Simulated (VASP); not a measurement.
Crystal: ZrO2.

```
CELL_PARAMETERS angstrom
0.00000 2.54471 2.54471
2.54471 0.00000 2.54471
2.54471 2.54471 0.00000
ATOMIC_POSITIONS crystal
Zr 0.00000 0.00000 0.00000
O 0.25000 0.25000 0.25000
O 0.75000 0.75000 0.75000
```

Program: VASP 6.6.1. Alike in all runs: task single point; cell as given; smearing gaussian 0.01 eV.

Q: Order these runs on this cell by their pressure, lowest first.
A. level LDA; potentials or basis VASP PAW LDA potentials, release 64 (Zr_sv, O); spin off; k mesh 8 × 8 × 8; cutoff (eV) 600
B. level r2SCAN; potentials or basis VASP PAW PBE potentials, release 64 (Zr_sv, O); spin off; k mesh 6 × 6 × 6; cutoff (eV) 660
C. level PBE; potentials or basis VASP PAW PBE potentials, release 64 (Zr_sv, O); spin non-collinear, zero start, SOC; k mesh 6 × 6 × 6; cutoff (eV) 600

A: A (-8.9 GPa), B (0.0 GPa), C (3.9 GPa).

Caveats: the cell stands under tension (at least some runs); the PAW data sets were made with another functional, which shifts forces and pressure a little (at least some runs); the cell stands under pressure (at least some runs).

Wall time of the runs with 3 atoms in the input: LDA single point, 29 s; r2SCAN single point, 64 s; PBE single point with spin-orbit coupling, 87 s. They ran on one MPI rank of Intel Xeon Platinum 8375C (Ice Lake). This isn't a like-for-like benchmark. The hosts were shared with other jobs, which can slow a run.
